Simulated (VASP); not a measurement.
Set up this calculation in VASP 6.6.1, as the native input.

* Task: single point
* Functional: PBEsol
* Potentials or basis: VASP PAW PBE potentials, release 64 (Cs_sv)
* Cutoff: 500 eV
* k mesh: 4 × 4 × 4
* Occupations: gaussian, width 0.05 eV
* Spin: no spin polarisation
* Dipole correction: no
* Further INCAR settings: ALGO = Normal; EDIFF = 1e-06; NBANDS = 16

The structure of Cs lies in POSCAR:

```
Cs
1.0
    0.0000000000      5.4918131814      5.4918131814
    5.4918131814      0.0000000000      5.4918131814
    5.4918131814      5.4918131814      0.0000000000
Cs
2
Direct
    0.0000000000      0.0000000000      0.0000000000
    0.2500000000      0.2500000000      0.2500000000
```

This isn't the form of Cs at room conditions, which is bcc.

One way to write it, as run:

INCAR

```
ALGO     = Normal         # electronic algorithm
EDIFF    = 1E-6           # SCF threshold, eV
ENCUT    = 500            # plane-wave cutoff, eV
GGA      = PS             # functional
GGA_COMPAT= F            
ISIF     = 2              # what is computed and relaxed
ISMEAR   = 0              # smearing method
LASPH    = T              # aspherical terms in the spheres
LCHARG   = F              # write CHGCAR
LREAL    = F              # projectors in reciprocal space
LWAVE    = F              # write WAVECAR
NBANDS   = 16             # bands
NELM     = 120            # most SCF steps
PREC     = Accurate       # precision mode
SIGMA    = 0.05           # smearing width, eV
```

KPOINTS

```
k-points
0
Gamma
  4 4 4
```

Potentials or basis: VASP PAW PBE potentials, release 64 (Cs_sv).

The run is started by

```bash
$ cat potpaw_PBE.64/Cs_sv/POTCAR > POTCAR
$ mpirun -np 1 vasp_std > vasp.out
```

It gave:

```
Pressure               : 0.0 GPa
Band gap on the k mesh : zero (bands 9 and 10 overlap by 0.13 eV)
```

Caveat: the PAW data sets were made with another functional, which shifts forces and pressure a little; spin-orbit coupling is left out, which moves the levels of the heavy elements.

Run time: 45 s on 1 thread of Intel(R) Xeon(R) Processor (Emerald Rapids), on a shared host, peak memory 0.46 GiB.
